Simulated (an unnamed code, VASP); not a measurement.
**One calculation of Cu5Ru2Au, two programs**

```
Cu Ru Au
1.0
    -3.73770    3.74881   -3.78852
     3.74979    3.78281    3.81043
     3.73927   -3.77072   -3.81200
Cu Ru Au
10 4 2
Direct
  0.24040 0.98578 0.73953
  0.00346 0.26375 0.75586
  0.75380 0.49648 0.74680
  0.99951 0.50379 0.50031
  0.74203 0.99741 0.24547
  0.51353 0.25294 0.25441
  0.23895 0.49981 0.24259
  0.00176 0.73850 0.25247
  0.50471 0.50342 0.00683
  0.25741 0.74216 0.00053
  0.51752 0.99736 0.51009
  0.50591 0.76256 0.74934
  0.73356 0.74441 0.48729
  0.73421 0.24147 0.98720
  0.25057 0.25198 0.51324
  0.01396 0.99400 0.00105
```

Alike in both runs: functional PBE; k mesh 3 × 3 × 3; occupations gaussian, width 0.1 eV; no spin polarisation.

The unnamed code relaxed the structure, and its values are those at the end. VASP's run is a single point on that final structure, the one shown.

|  | VASP | unnamed code |
| --- | --- | --- |
| version | VASP 6.6.1 | unnamed code |
| potentials or method | VASP PAW PBE potentials, release 64 (Cu, Ru_pv, Au) | scalar-relativistic, plane waves, PAW |
| plane-wave cutoff (eV) | 600 | 420 |
| valence electrons in the cell | 188 | 292 |

VASP gave:

```
gap on the k mesh at the Fermi level (eV) : none
pressure (GPa)                            : 0.3
rms of the force components (eV/Å)        : 0.009
```

What did the unnamed code give for the same quantities?

gap on the k mesh at the Fermi level (eV): none; pressure (GPa): 0.0; rms of the force components (eV/Å): 0.005.

A gap of «none» marks a metal or a gap that the smearing closes. VASP's potentials hold 188 valence electrons a cell and the unnamed code's 292, so a difference there can come from the potentials and not from the codes.

The k mesh is coarse, so the values compare programs but aren't converged. Neither program's run includes spin-orbit coupling.

Cost of the runs:

- unnamed code: 105 s of wall time on 4 threads of an Intel Xeon Platinum 8488C (Sapphire Rapids), started by `dft run input.yaml --threads 4 --pin off --max-ram 9216MiB --backend cpu --events-out ev --progress --plain --runs-dir out`.

Each time is that of a single run on a shared host, so it is rough. The unnamed code's time covers its whole relaxation, of 6 steps. The unnamed code was a development build. These times show the scale of the cost.
